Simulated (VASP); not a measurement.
# Os (Pm-3m) in VASP: further runs

Os is run at these levels: LDA; tasks: single point, relaxation of cell and atoms.

Everything below comes from runs of VASP 6.6.1. Logs are shortened: lines on timing, memory, paths and dates and some standing lists are left out, and cuts for length are marked.

### Step 1. The cell of the first run

The structure is cubic, space group Pm-3m (No. 221). The conventional cell has a = 2.509 Å, b = 2.509 Å, c = 2.509 Å, α = 90.00°, β = 90.00°, γ = 90.00°. Within 3.3 Å of Os (site symmetry m-3m) lie 6 Os at 2.51 Å.

This isn't the form of Os at room conditions, which is hcp.

### Step 2. Single point, LDA

INCAR reads:

```
PREC = Accurate
ENCUT = 600
EDIFF = 1E-6
ISMEAR = -1
SIGMA = 0.1
LREAL = F
LASPH = T
NELM = 120
ALGO = Normal
ISIF = 2
LWAVE = F
LCHARG = F
NBANDS = 10
GGA_COMPAT = F
```

KPOINTS reads:

```
regular mesh
0
Gamma
  17 17 17
```

POSCAR reads:

```
Os
1.0
    2.5090198908      0.0000000000      0.0000000000
    0.0000000000      2.5090198908      0.0000000000
    0.0000000000      0.0000000000      2.5090198908
Os
1
Direct
    0.0000000000      0.0000000000      0.0000000000
```

Potentials or basis: VASP PAW LDA potentials, release 64 (Os).

Run with:

```sh
$ cat potpaw_LDA.64/Os/POTCAR > POTCAR
$ mpirun -np 1 vasp_std > vasp.out
```

OUTCAR:

```text
PREC = Accurate
   ENCUT = 600
   EDIFF = 1E-6
   ISMEAR = -1
   LREAL = F
   LASPH = T
   NELM = 120
   ISIF = 2

 ion  position               nearest neighbor table
   1  0.000  0.000  0.000-

  LATTYP: Found a simple cubic cell.
 ALAT       =     2.5090198908

  Lattice vectors:

 A1 = (   2.5090198908,   0.0000000000,   0.0000000000)
 A2 = (   0.0000000000,   2.5090198908,   0.0000000000)
 A3 = (   0.0000000000,   0.0000000000,   2.5090198908)

Analysis of symmetry for initial positions (statically):
=====================================================================
 Subroutine PRICEL returns:
 Original cell was already a primitive cell.

 Routine SETGRP: Setting up the symmetry group for a
 simple cubic supercell.

 Subroutine GETGRP returns: Found 48 space group operations
 (whereof 48 operations were pure point group operations)
 out of a pool of 48 trial point group operations.

The static configuration has the point symmetry O_h .

Analysis of symmetry for dynamics (positions and initial velocities):
=====================================================================
 Subroutine PRICEL returns:
 Original cell was already a primitive cell.

 Routine SETGRP: Setting up the symmetry group for a
 simple cubic supercell.

 Subroutine GETGRP returns: Found 48 space group operations
 (whereof 48 operations were pure point group operations)
 out of a pool of 48 trial point group operations.

The dynamic configuration has the point symmetry O_h .

 Subroutine INISYM returns: Found 48 space group operations
 (whereof 48 operations are pure point group operations),
 and found     1 'primitive' translations

----------------------------------------------------------------------------------------

                                     Primitive cell

  volume of cell :      15.7947

  direct lattice vectors                    reciprocal lattice vectors
     2.509019891  0.000000000  0.000000000     0.398562006  0.000000000  0.000000000
     0.000000000  2.509019891  0.000000000     0.000000000  0.398562006  0.000000000
     0.000000000  0.000000000  2.509019891     0.000000000  0.000000000  0.398562006

  length of vectors
     2.509019891  2.509019891  2.509019891     0.398562006  0.398562006  0.398562006

  position of ions in fractional coordinates (direct lattice)
     0.000000000  0.000000000  0.000000000

  ion indices of the primitive-cell ions
   primitive index   ion index
                 1           1

----------------------------------------------------------------------------------------

 KPOINTS: regular mesh

Automatic generation of k-mesh.
 Grid dimensions read from file:
 generate k-points for:   17   17   17

 Generating k-lattice:

  Cartesian coordinates                     Fractional coordinates (reciprocal lattice)
     0.023444824  0.000000000  0.000000000     0.058823529  0.000000000  0.000000000
     0.000000000  0.023444824  0.000000000     0.000000000  0.058823529  0.000000000
     0.000000000  0.000000000  0.023444824     0.000000000  0.000000000  0.058823529

  Length of vectors
     0.023444824  0.023444824  0.023444824

  Shift w.r.t. Gamma in fractional coordinates (k-lattice)
     0.000000000  0.000000000  0.000000000

 Subroutine IBZKPT returns following result:
 ===========================================

 Found    165 irreducible k-points:

 Following reciprocal coordinates:
            Coordinates               Weight
  0.000000  0.000000  0.000000      1.000000
  0.058824  0.000000  0.000000      6.000000
  0.117647  0.000000  0.000000      6.000000
  0.176471  0.000000  0.000000      6.000000
  0.235294  0.000000  0.000000      6.000000
  0.294118  0.000000  0.000000      6.000000
[... 16 lines left out ...]
  0.411765  0.117647  0.000000     24.000000
  0.470588  0.117647  0.000000     24.000000
 [... further k-points ...]
   k-points           NKPTS =    165   k-points in BZ     NKDIM =    165   number of bands    NBANDS=     10
   number of dos      NEDOS =    301   number of ions     NIONS =      1
   total plane-waves  NPLWV =   8000
   dimension x,y,z NGX =    20 NGY =   20 NGZ =   20
   dimension x,y,z NGXF=    40 NGYF=   40 NGZF=   40
   ions per type =               1
   NGX,Y,Z   is equivalent  to a cutoff of  13.25, 13.25, 13.25 a.u.
   NGXF,Y,Z  is equivalent  to a cutoff of  26.50, 26.50, 26.50 a.u.
 SYSTEM =  unknown system
   PREC   = accura    normal or accurate (medium, high low for compatibility)
   ISTART =      0    job   : 0-new  1-cont  2-samecut
   ICHARG =      2    charge: 1-file 2-atom 10-const
   ISPIN  =      1    spin polarized calculation?
   LNONCOLLINEAR =      F non collinear calculations
   LSORBIT =      F    spin-orbit coupling
   LASPH  =      T    aspherical Exc in radial PAW
   ENCUT  =  600.0 eV  44.10 Ry    6.64 a.u.   5.01  5.01  5.01*2*pi/ulx,y,z
   NELM   =    120;   NELMIN=  2; NELMDL= -5     # of ELM steps
   EDIFF  = 0.1E-05   stopping-criterion for ELM
   LREAL  =      F    real-space projection
   EDIFFG = 0.1E-04   stopping-criterion for IOM
   NSW    =      0    number of steps for IOM
   IBRION =     -1    ionic relax: 0-MD 1-quasi-New 2-CG
   NFREE  =      0    steps in history (QN), initial steepest desc. (CG)
   ISIF   =      2    stress and relaxation
   ISYM   =      2    0-nonsym 1-usesym 2-fastsym
   POTIM  = 0.5000    time-step for ionic-motion
   TEBEG  =    0.0;   TEEND  =   0.0 temperature during run
   PSTRESS=    0.0 pullay stress
   NELECT =       8.0000    total number of electrons
   NUPDOWN=      -1.0000    fix difference up-down
   EMIN   =  10.00;   EMAX   =-10.00  energy-range for DOS
   EFERMI =   0.00;   METHOD = LEGACY
   ISMEAR =    -1;   SIGMA  =   0.10  broadening in eV -4-tet -1-fermi 0-gaus
   EFERMI_NEDOS =   21; number of points for ismear=-14 and -15
   IALGO  =     38    algorithm
   IMIX   =      4    mixing-type and parameters
     AMIX     =   0.40;   BMIX     =  1.00
     AMIX_MAG =   1.60;   BMIX_MAG =  1.00
  volume/ion in A,a.u.               =      15.79       106.59
  Fermi-wavevector in a.u.,A,eV,Ry     =   1.304971  2.466037 23.170017  1.702948
  Thomas-Fermi vector in A             =   2.435871
   LORBIT       =      0    0 simple, 1 ext, 2 COOP (PROOUT), +10 PAW based schemes
   GGA     = CA    functional components
   LHFCALC =     F    Hartree Fock is set to
   AEXX    =    0.0000 exact exchange contribution
   IVDW    =     0    specifies the selected vdW correction
   LEPSILON=     F    determine dielectric tensor
   LRPA    =     F    only Hartree local field effects (RPA)
 non-spin polarized calculation
  energy-cutoff  :      600.00
  volume of cell :       15.79
 maximum number of plane-waves:       540
   NGX = 11   NGY = 11   NGZ = 11

 number of electron       8.0000001 magnetization

 Free energy of the ion-electron system (eV)
  ---------------------------------------------------
  ext. energy  EPLUGINS =         0.00000000
  ---------------------------------------------------
  free energy    TOTEN  =       -11.08631502 eV

  energy without entropy =      -11.03804066  energy(sigma->0) =      -11.06217784

 E-fermi :   7.8403     XC(G=0): -13.3389

 val. band max:        7.8383973395   @ k =   0.2941   0.0588   0.0000
 cond. band min:       7.8554261434   @ k =   0.3529   0.3529   0.0000
 fundamental gap:      0.0170288038
 Fermi energy:         7.8403495612

 k-point     1 :       0.0000    0.0000    0.0000
  band No.  band energies     occupation
      1      -2.0280      2.00000
      2       1.4302      2.00000
      3       1.4302      2.00000
      4      10.3045      0.00000
      5      10.3045      0.00000
      6      10.3045      0.00000
      7      23.7469      0.00000
      8      23.7469      0.00000
      9      23.7469      0.00000
     10      30.1726      0.00000

 k-point     2 :       0.0588    0.0000    0.0000
  band No.  band energies     occupation
      1      -1.9082      2.00000
      2       1.4578      2.00000
      3       1.5563      2.00000
      4      10.1404      0.00000
      5      10.1404      0.00000
      6      10.3166      0.00000
      7      23.0266      0.00000
      8      23.9908      0.00000
      9      23.9908      0.00000
     10      30.7052      0.00000

 k-point     3 :       0.1176    0.0000    0.0000
  band No.  band energies     occupation
      1      -1.5719      2.00000
      2       1.5378      2.00000
      3       1.9394      2.00000
      4       9.6977      0.00000
      5       9.6977      0.00000
      6      10.3514      0.00000
      7      21.4875      0.00000
      8      24.6664      0.00000
      9      24.6664      0.00000
     10      30.3851      0.00000

 k-point     4 :       0.1765    0.0000    0.0000
  band No.  band energies     occupation
      1      -1.0813      2.00000
      2       1.6618      2.00000
      3       2.5836      2.00000
      4       9.0893      0.00001
      5       9.0893      0.00001
      6      10.4045      0.00000
      7      19.8004      0.00000
      8      25.6426      0.00000
      9      25.6426      0.00000
     10      28.6369      0.00000
[... 222 lines left out ...]
 k-point    22 :       0.3529    0.1176    0.0000
  band No.  band energies     occupation
      1       1.0303      2.00000
      2       2.5862      2.00000
      3       4.8384      2.00000
      4       7.3928      1.97748
      5       7.5654      1.87978
      6      10.0626      0.00000
      7      16.5612      0.00000
      8      24.9854      0.00000
      9      26.4679      0.00000
     10      30.1593      0.00000

 k-point    23 :       0.4118    0.1176    0.0000
  band No.  band energies     occupation
      1       1.4519      2.00000
      2       2.7471      2.00000
      3       4.7471      2.00000
      4       7.0396      1.99933
      5       8.1748      0.06815
      6      10.1169      0.00000
      7      15.8659      0.00000
      8      24.5957      0.00000
      9      26.9792      0.00000
     10      30.2221      0.00000

 k-point    24 :       0.4706    0.1176    0.0000
  band No.  band energies     occupation
      1       1.6953      2.00000
      2       2.8560      2.00000
      3       4.5748      2.00000
      4       6.8571      1.99989
      5       8.6372      0.00069
      6      10.1463      0.00000
      7      15.5474      0.00000
      8      24.3132      0.00000
      9      27.6776      0.00000
     10      28.7597      0.00000

 [... further k-points ...]
[... 5 lines left out ...]
  --------------------------------------------------------------------------------------
  -------------------------------------------------------------------------------------
  Total        0.3389364      0.3389364      0.3389364      0.0000000      0.0000000      0.0000000
  in kB       34.3808385     34.3808385     34.3808385      0.0000000      0.0000000      0.0000000
  external PRESSURE =      34.3808385 kB  Pullay stress =       0.0000000 kB

 VOLUME and BASIS-vectors are now :
 -----------------------------------------------------------------------------
  energy-cutoff  :      600.00
  volume of cell :       15.79
      direct lattice vectors                 reciprocal lattice vectors
     2.509019891  0.000000000  0.000000000     0.398562006  0.000000000  0.000000000
     0.000000000  2.509019891  0.000000000     0.000000000  0.398562006  0.000000000
     0.000000000  0.000000000  2.509019891     0.000000000  0.000000000  0.398562006

 POSITION                                       TOTAL-FORCE (eV/Angst)
 -----------------------------------------------------------------------------------
      0.00000      0.00000      0.00000         0.000000      0.000000      0.000000
 -----------------------------------------------------------------------------------
    total drift:                               -0.000000      0.000000      0.000000

  FREE ENERGIE OF THE ION-ELECTRON SYSTEM (eV)
  ---------------------------------------------------
  free  energy   TOTEN  =       -11.0863150164 eV

  energy  without entropy=      -11.0380406650  energy(sigma->0) =      -11.06217784
```

It used 19 s of CPU time on 1 thread of Intel Xeon 8481C, with other jobs on the host.

Results:

```yaml
Free_energy: -11.0863 eV
Pressure: 3.4 GPa
Band_gap_on_the_k_mesh: zero (bands 4 and 5 overlap by 6.15 eV)
```

Caveat: the cell stands under pressure; spin-orbit coupling is left out, which moves the levels of the heavy elements.

(Continued in part 2 of 2.)
